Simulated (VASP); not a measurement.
A run of VASP 6.6.1:

The input INCAR:

```
SYSTEM = PdPtSe2
ALGO = Normal ; EDIFF = 1E-6
ENCUT = 500 ; GGA = PE
GGA_COMPAT = .FALSE. ; ISIF = 2
ISMEAR = 0 ; LASPH = .TRUE.
LCHARG = .TRUE. ; LELF = .TRUE.
LREAL = .FALSE. ; LVHAR = .TRUE.
LWAVE = .FALSE. ; NBANDS = 24
NELM = 120 ; PREC = Accurate
SIGMA = 0.15
```

Contents of KPOINTS:

```
k-points
0
G
  4 4 3
  0 0 0
```

Contents of POSCAR:

```
PdPtSe2
1.0
    3.9330347642      0.0000000000      0.0000000000
   -1.9665173821      3.4061080198      0.0000000000
    0.0000000000      0.0000000000      5.6932086248
Pd Pt Se
1 1 2
Direct
    0.0000000000      0.0000000000      0.5000000000
    0.0000000000      0.0000000000      0.0000000000
    0.6666666667      0.3333333333      0.7691432616
    0.3333333333      0.6666666667      0.2308567384
```

Potentials or basis: VASP PAW PBE potentials, release 64 (Pd, Pt, Se).

Run with:

```console
$ cat potpaw_PBE.64/Pd/POTCAR potpaw_PBE.64/Pt/POTCAR potpaw_PBE.64/Se/POTCAR > POTCAR
$ mpirun -np 1 vasp_std > vasp.out
```

Hardware: 1 thread of Intel Xeon 8259CL, with other jobs on the host.

Estimate the wall time of this run.

Run time: 38 s on 1 thread of Intel Xeon 8259CL, with other jobs on the host, peak memory 0.19 GiB. Counts: scf iterations 14, k points 9.
